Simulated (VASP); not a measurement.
# S (I4/mmm) in VASP: single point with PBE

Aim: the single point of S with PBE.

Everything below comes from runs of VASP 6.6.1. Logs are shortened: lines on timing, memory, paths and dates and some standing lists are left out, and cuts for length are marked.

### Step 1. The cell of the first run

The structure is tetragonal, space group I4/mmm (No. 139). Conventional cell: a = 2.374 Å, b = 2.374 Å, c = 8.185 Å, α = 90.00°, β = 90.00°, γ = 90.00°. Within 3.1 Å of S (site symmetry 4/mmm) lie 4 S at 2.37 Å.

### Step 2. Single point, PBE

Input file INCAR:

```
  PREC = Accurate
  ENCUT = 500
  EDIFF = 1E-6
  ISMEAR = 0
  SIGMA = 0.1
  LREAL = False
  LASPH = True
  NELM = 120
  ALGO = Normal
  ISIF = 2
  LWAVE = False
  LCHARG = True
  GGA = PE
  LELF = True
  LVHAR = True
  NBANDS = 9
  GGA_COMPAT = False
```

Input file KPOINTS:

```
Automatic mesh
0
Gamma
  8 8 8
```

Input file POSCAR:

```
S
1.0
   -1.1871649158      1.1871649158      4.0925834173
    1.1871649158     -1.1871649158      4.0925834173
    1.1871649158      1.1871649158     -4.0925834173
S
1
Direct
    0.0000000000      0.0000000000      0.0000000000
```

Potentials or basis: VASP PAW PBE potentials, release 64 (S).

Started as:

```sh
> cat potpaw_PBE.64/S/POTCAR > POTCAR
> mpirun -np 1 vasp_std > vasp.out
```

OUTCAR:

```text
PREC = Accurate
   ENCUT = 500
   EDIFF = 1E-6
   ISMEAR = 0
   LREAL = False
   LASPH = True
   NELM = 120
   ISIF = 2
   GGA = PE

 ion  position               nearest neighbor table
   1  0.000  0.000  0.000-

  LATTYP: Found a body centered tetragonal cell.
 ALAT       =     2.3743298316
 C/A-ratio  =     3.4473587981

  Lattice vectors:

 A1 = (  -1.1871649158,   1.1871649158,   4.0925834173)
 A2 = (   1.1871649158,  -1.1871649158,   4.0925834173)
 A3 = (   1.1871649158,   1.1871649158,  -4.0925834173)

Analysis of symmetry for initial positions (statically):
=====================================================================
 Subroutine PRICEL returns:
 Original cell was already a primitive cell.

 Routine SETGRP: Setting up the symmetry group for a
 body centered tetragonal supercell.

 Subroutine GETGRP returns: Found 16 space group operations
 (whereof 16 operations were pure point group operations)
 out of a pool of 16 trial point group operations.

The static configuration has the point symmetry D_4h.

Analysis of symmetry for dynamics (positions and initial velocities):
=====================================================================
 Subroutine PRICEL returns:
 Original cell was already a primitive cell.

 Routine SETGRP: Setting up the symmetry group for a
 body centered tetragonal supercell.

 Subroutine GETGRP returns: Found 16 space group operations
 (whereof 16 operations were pure point group operations)
 out of a pool of 16 trial point group operations.

The dynamic configuration has the point symmetry D_4h.

 Subroutine INISYM returns: Found 16 space group operations
 (whereof 16 operations are pure point group operations),
 and found     1 'primitive' translations

----------------------------------------------------------------------------------------

                                     Primitive cell

  volume of cell :      23.0717

  direct lattice vectors                    reciprocal lattice vectors
    -1.187164916  1.187164916  4.092583417     0.000000000  0.421171476  0.122172220
     1.187164916 -1.187164916  4.092583417     0.421171476  0.000000000  0.122172220
     1.187164916  1.187164916 -4.092583417     0.421171476  0.421171476  0.000000000

  length of vectors
     4.423568707  4.423568707  4.423568707     0.438533310  0.438533310  0.595626414

  position of ions in fractional coordinates (direct lattice)
     0.000000000  0.000000000  0.000000000

[... 78 lines left out ...]
   NSW    =      0    number of steps for IOM
   IBRION =     -1    ionic relax: 0-MD 1-quasi-New 2-CG
   NFREE  =      0    steps in history (QN), initial steepest desc. (CG)
   ISIF   =      2    stress and relaxation
   ISYM   =      2    0-nonsym 1-usesym 2-fastsym
   POTIM  = 0.5000    time-step for ionic-motion
   TEBEG  =    0.0;   TEEND  =   0.0 temperature during run
   PSTRESS=    0.0 pullay stress
   NELECT =       6.0000    total number of electrons
   NUPDOWN=      -1.0000    fix difference up-down
   EMIN   =  10.00;   EMAX   =-10.00  energy-range for DOS
   EFERMI =   0.00;   METHOD = LEGACY
   ISMEAR =     0;   SIGMA  =   0.10  broadening in eV -4-tet -1-fermi 0-gaus
   EFERMI_NEDOS =   21; number of points for ismear=-14 and -15
   IALGO  =     38    algorithm
   IMIX   =      4    mixing-type and parameters
     AMIX     =   0.40;   BMIX     =  1.00
     AMIX_MAG =   1.60;   BMIX_MAG =  1.00
  volume/ion in A,a.u.               =      23.07       155.70
  Fermi-wavevector in a.u.,A,eV,Ry     =   1.044958  1.974684 14.856699  1.091937
  Thomas-Fermi vector in A             =   2.179733
   LORBIT       =      0    0 simple, 1 ext, 2 COOP (PROOUT), +10 PAW based schemes
   GGA     = PE    functional components
   LHFCALC =     F    Hartree Fock is set to
   AEXX    =    0.0000 exact exchange contribution
   IVDW    =     0    specifies the selected vdW correction
   LEPSILON=     F    determine dielectric tensor
   LRPA    =     F    only Hartree local field effects (RPA)
 non-spin polarized calculation
 Gauss-broadening in eV      SIGMA  =   0.10
  energy-cutoff  :      500.00
  volume of cell :       23.07
 maximum number of plane-waves:       607
   NGX = 17   NGY = 17   NGZ = 17

 number of electron       5.9999999 magnetization

 Free energy of the ion-electron system (eV)
  ---------------------------------------------------
  ext. energy  EPLUGINS =         0.00000000
  ---------------------------------------------------
  free energy    TOTEN  =        -3.62234156 eV

  energy without entropy =       -3.61442981  energy(sigma->0) =       -3.61838568

 E-fermi :   3.2239     XC(G=0):  -8.7126

 val. band max:        3.2208981413   @ k =   0.2500   0.1250   0.1250
 cond. band min:       3.2323753040   @ k =  -0.3750   0.2500  -0.0000
 fundamental gap:      0.0114771626
 Fermi energy:         3.2238751281

 k-point     1 :       0.0000    0.0000    0.0000
  band No.  band energies     occupation
      1     -13.3066      2.00000
      2      -0.8952      2.00000
      3       7.0347      0.00000
      4       7.7904      0.00000
      5       7.7904      0.00000
      6      12.1475      0.00000
      7      17.2298      0.00000
      8      22.5374      0.00000
      9      22.5390      0.00000
[... 265 lines left out ...]
 k-point    24 :       0.3750    0.1250    0.1250
  band No.  band energies     occupation
      1      -7.7370      2.00000
      2      -3.4854      2.00000
      3       2.9879      1.99915
      4       3.8065      0.00000
      5      10.2720      0.00000
      6      11.6711      0.00000
      7      16.6755      0.00000
      8      16.7910      0.00000
      9      18.9268      0.00000

 [... further k-points ...]

------------------------ aborting loop because EDIFF is reached ----------------------------------------

  FORCE on cell =-STRESS in cart. coord.  units (eV):
  Direction    XX          YY          ZZ          XY          YZ          ZX
  --------------------------------------------------------------------------------------
  -------------------------------------------------------------------------------------
  Total       -0.0442131     -0.0442131      0.0249108      0.0000000      0.0000000      0.0000000
  in kB       -3.0703080     -3.0703080      1.7298872      0.0000000      0.0000000      0.0000000
  external PRESSURE =      -1.4702429 kB  Pullay stress =       0.0000000 kB

 VOLUME and BASIS-vectors are now :
 -----------------------------------------------------------------------------
  energy-cutoff  :      500.00
  volume of cell :       23.07
      direct lattice vectors                 reciprocal lattice vectors
    -1.187164916  1.187164916  4.092583417     0.000000000  0.421171476  0.122172220
     1.187164916 -1.187164916  4.092583417     0.421171476  0.000000000  0.122172220
     1.187164916  1.187164916 -4.092583417     0.421171476  0.421171476  0.000000000

 POSITION                                       TOTAL-FORCE (eV/Angst)
 -----------------------------------------------------------------------------------
      0.00000      0.00000      0.00000         0.000000     -0.000000     -0.000000
 -----------------------------------------------------------------------------------
    total drift:                                0.000000      0.000000     -0.000000

  FREE ENERGIE OF THE ION-ELECTRON SYSTEM (eV)
  ---------------------------------------------------
  free  energy   TOTEN  =        -3.6223415556 eV

  energy  without entropy=       -3.6144298095  energy(sigma->0) =       -3.61838568
```

OSZICAR:

```text
N       E                     dE             d eps       ncg     rms          rms(c)
DAV:   1     0.112045901987E+02    0.11205E+02   -0.25567E+03  1070   0.505E+02
DAV:   2    -0.318980975397E+01   -0.14394E+02   -0.13814E+02  1503   0.791E+01
DAV:   3    -0.363950551394E+01   -0.44970E+00   -0.44542E+00  1264   0.133E+01
DAV:   4    -0.364159990584E+01   -0.20944E-02   -0.20940E-02  1592   0.107E+00
DAV:   5    -0.364160498405E+01   -0.50782E-05   -0.50779E-05  1323   0.384E-02    0.987E+00
DAV:   6    -0.362465276802E+01    0.16952E-01   -0.16709E-02  1270   0.685E-01    0.625E+00
DAV:   7    -0.362351975395E+01    0.11330E-02   -0.24105E-02  1286   0.888E-01    0.221E-01
DAV:   8    -0.362231900220E+01    0.12008E-02   -0.33937E-03  1217   0.338E-01    0.565E-02
DAV:   9    -0.362233351396E+01   -0.14512E-04   -0.70625E-05  1315   0.620E-02    0.167E-02
DAV:  10    -0.362234156509E+01   -0.80511E-05   -0.86572E-06  1228   0.206E-02    0.340E-03
DAV:  11    -0.362234155562E+01    0.94720E-08   -0.28890E-07  1137   0.338E-03
   1 F= -.36223416E+01 E0= -.36183857E+01  d E =-.791175E-02
```

stdout:

```text
POSCAR found type information on POSCAR S
 POSCAR found :  1 types and       1 ions
 scaLAPACK will be used
 LDA part: xc-table for (Slater+PW92), standard interpolation
 POSCAR, INCAR and KPOINTS ok, starting setup
 FFT: planning ... GRIDC
 FFT: planning ... GRID_SOFT
 FFT: planning ... GRID
 WAVECAR not read
 entering main loop
```

Run time: 26 s. Hardware: 1 thread of Intel Xeon 8259CL, shared host; peak memory 0.16 GiB.

What came out:

| Quantity | Value |
| --- | --- |
| Free energy | -3.6223 eV |
| Pressure | -0.1 GPa |
| Band gap on the k mesh | zero (bands 3 and 4 overlap by 5.06 eV) |

Levels at points of the mesh, in eV from the Fermi level:
```
           k point  band 1  band 2  band 3  band 4  band 5  band 6  band 7
(0.00, 0.00, 0.00)  -16.53   -4.12    3.81    4.57    4.57    8.92   14.01
(0.50, 0.00, 0.00)  -12.39   -7.87   -1.37    5.58    6.74   11.47   12.54
(0.50, 0.50, 0.00)   -7.88   -4.96   -4.90    1.50    3.73    9.23   10.57
(0.50, 0.50, 0.50)  -16.44   -5.23    4.54    4.54    8.87    9.39   10.39
```
